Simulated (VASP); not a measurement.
Set up this calculation in VASP 6.6.1, as the native input.

| Item | Value |
| --- | --- |
| Task | single point |
| Functional | SVWN5 |
| Potentials or basis | VASP PAW PBE potentials, release 64 (Cu_sv_GW, O_h) |
| Cutoff | 1340 eV |
| k mesh | 10 × 10 × 5 |
| Occupations | fermi-dirac, width 0.05 eV |
| Spin | no spin polarisation |
| Dipole correction | no |
| Further INCAR settings | ALGO = Normal; EDIFF = 1e-06; NBANDS = 33 |

The structure of CuO lies in POSCAR:

```
CuO
1.0
    2.3877802882     -1.7448634230      0.0000000000
    2.3877802882      1.7448634230      0.0000000000
   -0.8666988638      0.0000000000      5.1570684890
Cu O
2 2
Direct
    0.5000000000      0.0000000000      0.5000000000
    0.0000000000      0.5000000000      0.0000000000
    0.4184000000      0.5816000000      0.7500000000
    0.5816000000      0.4184000000      0.2500000000
```

One way to write it, as run:

INCAR

```
PREC = Accurate
ENCUT = 1340
EDIFF = 1E-6
ISMEAR = -1
SIGMA = 0.05
LREAL = F
LASPH = T
NELM = 120
ALGO = Normal
ISIF = 2
LWAVE = F
LCHARG = F
GGA = VW
NBANDS = 33
GGA_COMPAT = F
```

KPOINTS

```
regular mesh
0
Gamma
  10 10 5
```

Potentials or basis: VASP PAW PBE potentials, release 64 (Cu_sv_GW, O_h).

Run with:

```bash
$ cat potpaw_PBE.64/Cu_sv_GW/POTCAR potpaw_PBE.64/O_h/POTCAR > POTCAR
$ mpirun -np 1 vasp_std > vasp.out
```

Results of the run:

The pressure is -18.0 GPa and the largest force is 0.619 eV/Å. The band gap on the k mesh is zero (bands 25 and 26 overlap by 0.60 eV).

Caveat: the stress differs along the axes, from -22 to -12 GPa; the PAW data sets were made with another functional, which shifts forces and pressure a little; semilocal functionals often make such compounds metallic where correlation or magnetic order opens a gap, which also shifts bond lengths.

Run time: 8.5 min on 1 thread of Intel(R) Xeon(R) Platinum 8488C (Sapphire Rapids), with other jobs on the host, peak memory 0.82 GiB.
